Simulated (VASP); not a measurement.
**TiSi2: single point with LDA**

TiSi2:

```xyz
3
Lattice="1.7887 3.0980 0.0000 -1.7887 3.0980 0.0000 0.0000 0.0000 3.6469" Properties=species:S:1:pos:R:3 pbc="T T T"
Ti    0.0000    0.0000    0.0000
Si    0.0000    2.0653    1.8234
Si    0.0000    4.1307    1.8234
```

| Property | Result |
| --- | --- |
| Program | VASP 6.6.1 |
| Task | single point |
| Functional | LDA |
| Potentials or basis | VASP PAW LDA potentials, release 64 (Ti_sv, Si) |
| Cutoff | 400 eV |
| k mesh | 8 × 8 × 7 |
| Occupations | gaussian, width 0.0253 eV |
| Spin | no spin polarisation |
| Dipole correction | no |
| k mesh for the DOS | 12 × 12 × 11 |
| Occupations for the DOS | tetrahedron |
| Further INCAR settings | ALGO = Normal; EDIFF = 1e-06 |

```json
{
 "Valence electrons inside the program's atomic spheres": "Ti 10.32; Si 1.91"
}
```

Levels at points of the mesh, in eV from the Fermi level:
| k point | band 7 | band 8 | band 9 | band 10 | band 11 | band 12 | band 13 | band 14 |
| --- | --- | --- | --- | --- | --- | --- | --- | --- |
| (0.00, 0.00, 0.00) | -3.88 | -3.46 | -2.73 | 0.42 | 0.42 | 0.85 | 0.85 | 1.43 |
| (0.50, 0.00, 0.00) | -4.78 | -3.47 | -3.42 | -0.25 | 0.74 | 1.05 | 1.40 | 2.33 |
| (0.50, 0.50, 0.00) | -4.78 | -3.47 | -3.42 | -0.25 | 0.74 | 1.05 | 1.40 | 2.33 |

Wall time 72 s on 1 thread of Intel Xeon 8481C, with other jobs on the host, peak memory 0.21 GiB.
